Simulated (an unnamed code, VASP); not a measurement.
NiSO: VASP beside the unnamed code

```
Ni O S
1.0
     3.41441    0.00000    0.00000
    -1.70720    2.95697    0.00000
     0.00000    0.00000   29.09659
Ni O S
1 1 1
Direct
  0.33333 0.66667 0.30940
  0.66667 0.33333 0.33838
  0.66667 0.33333 0.28017
```

Alike in both runs: task single point; functional LDA; k mesh 12 × 12 × 1; no spin polarisation.

```csv
,VASP,unnamed code
version,VASP 6.6.1,unnamed code
potentials or method,"VASP PAW LDA potentials, release 64 (Ni, O, S)","plane waves, PAW"
plane-wave cutoff (eV),520,420
occupations,"gaussian, width 0.01 eV",fixed
valence electrons in the cell,22,30
```

The unnamed code gave:

```
gap on the k mesh at the Fermi level (eV) : 0.43
rms of the force components (eV/Å)        : 0.267
```

Question: Estimate VASP's values.

Answer: gap on the k mesh at the Fermi level (eV): 0.41; rms of the force components (eV/Å): 0.284.

LDA's correlation is that of Perdew and Zunger in VASP and of Perdew and Wang (1992) in the unnamed code. Atom by atom the forces differ by 0.023 eV/Å (rms over components). VASP's potentials hold 22 valence electrons a cell and the unnamed code's 30, so a difference there can come from the potentials and not from the codes.

Cost of the runs:

|  | VASP | unnamed code |
| --- | --- | --- |
| wall time | not given | 2.9 s |
| run on | 1 core | 4 threads |
| processor | Intel Xeon Platinum 8488C (Sapphire Rapids) | Intel Xeon Platinum 8488C (Sapphire Rapids) |
| launch command | `mpirun -np 1 vasp_std > vasp.out` | `dft run input.yaml --threads 4 --pin off --max-ram 5529MiB --backend cpu --events-out ev --progress --plain --runs-dir out` |

Each time is that of a single run on a host shared with other jobs, which can slow it. A time includes anything else that the run computed. The unnamed code was a development build.
